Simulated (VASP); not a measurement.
# Zn3F (Pm-3m) in VASP: notebook, part 2 of 2

VASP 6.6.1. The steps go on from the part before.

### Step 3. Single point, PBE, collinear spin

This run uses another cell than the first one, of 11.49 Å³/atom.

INCAR reads:

```
SYSTEM = Zn3F
PREC = Accurate
ENCUT = 600
EDIFF = 1E-6
ISMEAR = 0
SIGMA = 0.1
LREAL = .False.
LASPH = .True.
NELM = 200
ALGO = Normal
ISIF = 2
LWAVE = .False.
LCHARG = .True.
ISPIN = 2
MAGMOM = 0 0 0 1
LORBIT = 11
GGA = PE
LELF = .True.
LVHAR = .True.
NBANDS = 34
GGA_COMPAT = .False.
```

KPOINTS reads:

```
Automatic mesh
0
Gamma
  6 6 6
  0 0 0
```

POSCAR reads:

```
Zn3F
1.0
    3.5823600400      0.0000000000      0.0000000000
    0.0000000000      3.5823600400      0.0000000000
    0.0000000000      0.0000000000      3.5823600400
Zn F
3 1
Direct
    0.0000000000      0.5000000000      0.5000000000
    0.5000000000      0.0000000000      0.5000000000
    0.5000000000      0.5000000000      0.0000000000
    0.0000000000      0.0000000000      0.0000000000
```

Potentials or basis: VASP PAW PBE potentials, release 64 (Zn, F).

Command:

```sh
$ cat potpaw_PBE.64/Zn/POTCAR potpaw_PBE.64/F/POTCAR > POTCAR
$ mpirun -np 1 vasp_std > vasp.out
```

OUTCAR:

```text
SYSTEM = Zn3F
   PREC = Accurate
   ENCUT = 600
   EDIFF = 1E-6
   ISMEAR = 0
   LREAL = .False.
   LASPH = .True.
   NELM = 200
   ISIF = 2
   ISPIN = 2
   LORBIT = 11
   GGA = PE

 ion  position               nearest neighbor table
   1  0.000  0.500  0.500-   2 2.53   3 2.53   3 2.53   2 2.53   2 2.53   3 2.53   3 2.53   2 2.53

   2  0.500  0.000  0.500-   1 2.53   3 2.53   3 2.53   1 2.53   3 2.53   3 2.53   1 2.53   1 2.53

   3  0.500  0.500  0.000-   1 2.53   2 2.53   1 2.53   2 2.53   2 2.53   2 2.53   1 2.53   1 2.53

   4  0.000  0.000  0.000-

  LATTYP: Found a simple cubic cell.
 ALAT       =     3.5823600400

  Lattice vectors:

 A1 = (   3.5823600400,   0.0000000000,   0.0000000000)
 A2 = (   0.0000000000,   3.5823600400,   0.0000000000)
 A3 = (   0.0000000000,   0.0000000000,   3.5823600400)

Analysis of symmetry for initial positions (statically):
=====================================================================
 Subroutine PRICEL returns:
 Original cell was already a primitive cell.

 Routine SETGRP: Setting up the symmetry group for a
 simple cubic supercell.

 Subroutine GETGRP returns: Found 48 space group operations
 (whereof 48 operations were pure point group operations)
 out of a pool of 48 trial point group operations.

The static configuration has the point symmetry O_h .

Analysis of symmetry for dynamics (positions and initial velocities):
=====================================================================
 Subroutine PRICEL returns:
 Original cell was already a primitive cell.

 Routine SETGRP: Setting up the symmetry group for a
 simple cubic supercell.

 Subroutine GETGRP returns: Found 48 space group operations
 (whereof 48 operations were pure point group operations)
 out of a pool of 48 trial point group operations.

The dynamic configuration has the point symmetry O_h .

Analysis of structural, dynamic, and magnetic symmetry:
=====================================================================
 Subroutine PRICEL returns:
 Original cell was already a primitive cell.

 Routine SETGRP: Setting up the symmetry group for a
 simple cubic supercell.

 Subroutine GETGRP returns: Found 48 space group operations
 (whereof 48 operations were pure point group operations)
 out of a pool of 48 trial point group operations.

The overall configuration has the point symmetry O_h .

 Subroutine INISYM returns: Found 48 space group operations
 (whereof 48 operations are pure point group operations),
 and found     1 'primitive' translations

----------------------------------------------------------------------------------------

                                     Primitive cell

  volume of cell :      45.9735

  direct lattice vectors                    reciprocal lattice vectors
     3.582360040  0.000000000  0.000000000     0.279145588  0.000000000  0.000000000
     0.000000000  3.582360040  0.000000000     0.000000000  0.279145588  0.000000000
     0.000000000  0.000000000  3.582360040     0.000000000  0.000000000  0.279145588

  length of vectors
[... 79 lines left out ...]
   ENCUT  =  600.0 eV  44.10 Ry    6.64 a.u.   7.15  7.15  7.15*2*pi/ulx,y,z
   NELM   =    200;   NELMIN=  2; NELMDL= -5     # of ELM steps
   EDIFF  = 0.1E-05   stopping-criterion for ELM
   LREAL  =      F    real-space projection
   EDIFFG = 0.1E-04   stopping-criterion for IOM
   NSW    =      0    number of steps for IOM
   IBRION =     -1    ionic relax: 0-MD 1-quasi-New 2-CG
   NFREE  =      0    steps in history (QN), initial steepest desc. (CG)
   ISIF   =      2    stress and relaxation
   ISYM   =      2    0-nonsym 1-usesym 2-fastsym
   POTIM  = 0.5000    time-step for ionic-motion
   TEBEG  =    0.0;   TEEND  =   0.0 temperature during run
   PSTRESS=    0.0 pullay stress
   NELECT =      43.0000    total number of electrons
   NUPDOWN=      -1.0000    fix difference up-down
   EMIN   =  10.00;   EMAX   =-10.00  energy-range for DOS
   EFERMI =   0.00;   METHOD = LEGACY
   ISMEAR =     0;   SIGMA  =   0.10  broadening in eV -4-tet -1-fermi 0-gaus
   EFERMI_NEDOS =   21; number of points for ismear=-14 and -15
   IALGO  =     38    algorithm
   IMIX   =      4    mixing-type and parameters
     AMIX     =   0.40;   BMIX     =  1.00
     AMIX_MAG =   1.60;   BMIX_MAG =  1.00
  volume/ion in A,a.u.               =      11.49        77.56
  Fermi-wavevector in a.u.,A,eV,Ry     =   1.601014  3.025477 34.875069  2.563245
  Thomas-Fermi vector in A             =   2.698059
   LORBIT       =     11    0 simple, 1 ext, 2 COOP (PROOUT), +10 PAW based schemes
   GGA     = PE    functional components
   LHFCALC =     F    Hartree Fock is set to
   AEXX    =    0.0000 exact exchange contribution
   IVDW    =     0    specifies the selected vdW correction
   LEPSILON=     F    determine dielectric tensor
   LRPA    =     F    only Hartree local field effects (RPA)
 spin polarized calculation
 Gauss-broadening in eV      SIGMA  =   0.10
  energy-cutoff  :      600.00
  volume of cell :       45.97
 maximum number of plane-waves:      1568
 NGX is ok and might be reduce to    30

 number of electron      42.9999967 magnetization      -0.0002071

 number of electron      42.9999967 magnetization       0.0000222

 Free energy of the ion-electron system (eV)
  ---------------------------------------------------
  ext. energy  EPLUGINS =         0.00000000
  ---------------------------------------------------
  free energy    TOTEN  =        -5.36786418 eV

  energy without entropy =       -5.36440500  energy(sigma->0) =       -5.36613459

 E-fermi :   4.2836     XC(G=0): -12.3038

 val. band max:        4.2114256781   @ k =   0.1667   0.1667   0.0000
 cond. band min:       4.4955829698   @ k =   0.1667   0.1667   0.1667
 fundamental gap:      0.2841572917
 Fermi energy:         4.2835624649

 spin component 1

 k-point     1 :       0.0000    0.0000    0.0000
  band No.  band energies     occupation
      1     -19.9888      1.00000
      2      -6.0177      1.00000
      3      -4.4038      1.00000
      4      -4.4038      1.00000
      5      -4.4038      1.00000
      6      -4.1809      1.00000
[... 709 lines left out ...]
     32      24.8799      0.00000
     33      24.9748      0.00000
 Fermi energy:         4.2835624649

 spin component 2

 k-point     1 :       0.0000    0.0000    0.0000
  band No.  band energies     occupation
      1     -19.9888      1.00000
      2      -6.0177      1.00000
      3      -4.4038      1.00000
      4      -4.4038      1.00000
      5      -4.4038      1.00000
      6      -4.1809      1.00000
[... 709 lines left out ...]
     32      24.8799      0.00000
     33      24.9748      0.00000
 [bands above 33 left out]

------------------------ aborting loop because EDIFF is reached ----------------------------------------

  FORCE on cell =-STRESS in cart. coord.  units (eV):
  Direction    XX          YY          ZZ          XY          YZ          ZX
  --------------------------------------------------------------------------------------
  -------------------------------------------------------------------------------------
  Total        9.7846030      9.7846030      9.7846030     -0.0000000     -0.0000000     -0.0000000
  in kB      340.9934969    340.9934969    340.9934969     -0.0000000     -0.0000000     -0.0000000
  external PRESSURE =     340.9934969 kB  Pullay stress =       0.0000000 kB

 VOLUME and BASIS-vectors are now :
 -----------------------------------------------------------------------------
  energy-cutoff  :      600.00
  volume of cell :       45.97
      direct lattice vectors                 reciprocal lattice vectors
     3.582360040  0.000000000  0.000000000     0.279145588  0.000000000  0.000000000
     0.000000000  3.582360040  0.000000000     0.000000000  0.279145588  0.000000000
     0.000000000  0.000000000  3.582360040     0.000000000  0.000000000  0.279145588

 POSITION                                       TOTAL-FORCE (eV/Angst)
 -----------------------------------------------------------------------------------
      0.00000      1.79118      1.79118         0.000000      0.000000      0.000000
      1.79118      0.00000      1.79118         0.000000      0.000000      0.000000
      1.79118      1.79118      0.00000         0.000000      0.000000      0.000000
      0.00000      0.00000      0.00000         0.000000      0.000000      0.000000
 -----------------------------------------------------------------------------------
    total drift:                                0.000000      0.000000     -0.000000

  FREE ENERGIE OF THE ION-ELECTRON SYSTEM (eV)
  ---------------------------------------------------
  free  energy   TOTEN  =        -5.3678641785 eV

  energy  without entropy=       -5.3644049979  energy(sigma->0) =       -5.36613459

 total charge

# of ion       s       p       d       tot
------------------------------------------
    1        0.717   0.424   9.757  10.898
    2        0.717   0.424   9.757  10.898
    3        0.717   0.424   9.757  10.898
    4        1.770   4.290   0.000   6.060
--------------------------------------------------
tot          3.921   5.562  29.271  38.753

 magnetization (x)

# of ion       s       p       d       tot
------------------------------------------
    1       -0.000   0.000  -0.000  -0.000
    2       -0.000   0.000  -0.000  -0.000
    3       -0.000   0.000  -0.000  -0.000
    4        0.000  -0.000   0.000   0.000
--------------------------------------------------
tot          0.000   0.000  -0.000  -0.000
```

OSZICAR:

```text
N       E                     dE             d eps       ncg     rms          rms(c)
DAV:   1     0.334774552658E+03    0.33477E+03   -0.21829E+04  2832   0.224E+03
DAV:   2     0.251656480780E+02   -0.30961E+03   -0.28637E+03  2728   0.426E+02
DAV:   3    -0.585533270936E+01   -0.31021E+02   -0.30449E+02  2980   0.128E+02
DAV:   4    -0.638263608696E+01   -0.52730E+00   -0.52651E+00  3014   0.171E+01
DAV:   5    -0.638380473022E+01   -0.11686E-02   -0.11686E-02  3108   0.832E-01    0.109E+01
DAV:   6    -0.540859457428E+01    0.97521E+00   -0.38001E+00  4104   0.382E+01    0.634E+00
DAV:   7    -0.539254022246E+01    0.16054E-01   -0.98720E-01  3106   0.930E+00    0.324E+00
DAV:   8    -0.537041853923E+01    0.22122E-01   -0.15933E-01  2948   0.246E+00    0.777E-01
DAV:   9    -0.536749500107E+01    0.29235E-02   -0.17154E-02  3536   0.126E+00    0.219E-01
DAV:  10    -0.536784128032E+01   -0.34628E-03   -0.36270E-03  2928   0.352E-01    0.824E-02
DAV:  11    -0.536786800772E+01   -0.26727E-04   -0.83123E-05  2990   0.705E-02    0.521E-02
DAV:  12    -0.536786679660E+01    0.12111E-05   -0.34133E-05  3180   0.626E-02    0.154E-02
DAV:  13    -0.536786460721E+01    0.21894E-05   -0.10187E-05  2942   0.310E-02    0.511E-03
DAV:  14    -0.536786417851E+01    0.42869E-06   -0.22725E-06  2362   0.109E-02
   1 F= -.53678642E+01 E0= -.53661346E+01  d E =-.345918E-02  mag=    -0.0000
```

stdout:

```text
POSCAR found type information on POSCAR ZnF
 POSCAR found :  2 types and       4 ions
 scaLAPACK will be used
 LDA part: xc-table for (Slater+PW92), standard interpolation
 POSCAR, INCAR and KPOINTS ok, starting setup
 FFT: planning ... GRIDC
 FFT: planning ... GRID_SOFT
 FFT: planning ... GRID
 WAVECAR not read
 entering main loop
```

Run time: 84 s. Hardware: 1 thread of Intel Xeon 8481C, shared host; peak memory 0.22 GiB.

What came out:

```yaml
Free_energy: -5.3679 eV
Pressure: 34.1 GPa
Net_moment: 0.00 μB per cell
Valence_electrons_inside_the_program's_atomic_spheres: Zn 10.90; F 6.06
```

Caveat: the cell stands under pressure.
